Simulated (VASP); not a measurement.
# LaW6: single point with PBE

LaW6:

```
La W
1.0
     0.00000    4.31714    4.31714
     4.31714    0.00000    4.31714
     4.31714    4.31714    0.00000
La W
1 6
Direct
  0.00000 0.00000 0.00000
  0.69829 0.30171 0.30171
  0.30171 0.69829 0.69829
  0.30171 0.69829 0.30171
  0.69829 0.30171 0.69829
  0.30171 0.30171 0.69829
  0.69829 0.69829 0.30171
```

The cell was generated, and may not be a known phase.

* Program: VASP 6.6.1
* Task: single point
* Functional: PBE
* Potentials or basis: VASP PAW PBE potentials, release 64 (La, W_sv)
* Cutoff: 520 eV
* k mesh: 4 × 4 × 4
* Occupations: gaussian, width 0.1 eV
* Spin: no spin polarisation

The pressure is 27.4 GPa. The largest force is 7.271 eV/Å. The band gap on the k mesh is zero (an odd number of electrons rules out a gap without spin polarisation).

Forces on the atoms (eV/Å):
```
La   0.000  0.000  0.000
W   -7.271  0.000  0.000
W    7.271  0.000  0.000
W    0.000 -7.271  0.000
W    0.000  7.271  0.000
W    0.000  0.000 -7.271
W    0.000  0.000  7.271
```

Levels at points of the mesh, in eV from the Fermi level:
```
           k point  band 45  band 46  band 47  band 48  band 49  band 50
(0.00, 0.00, 0.00)    -0.03    -0.03    -0.03     0.47     0.47     0.47
(0.50, 0.00, 0.00)    -0.74    -0.74    -0.29    -0.17     0.51     0.88
(0.50, 0.50, 0.00)    -1.12    -0.70    -0.70    -0.69    -0.64     0.38
```

Wall time 92 s on 1 thread of Intel(R) Xeon(R) Platinum 8488C (Sapphire Rapids) (shared host), peak memory 0.34 GiB.

Caveat: the cell stands under pressure; spin-orbit coupling is left out, which moves the levels of the heavy elements; forces of over 1 eV/Å act on the atoms, so gaps and moduli don't describe the material at rest.
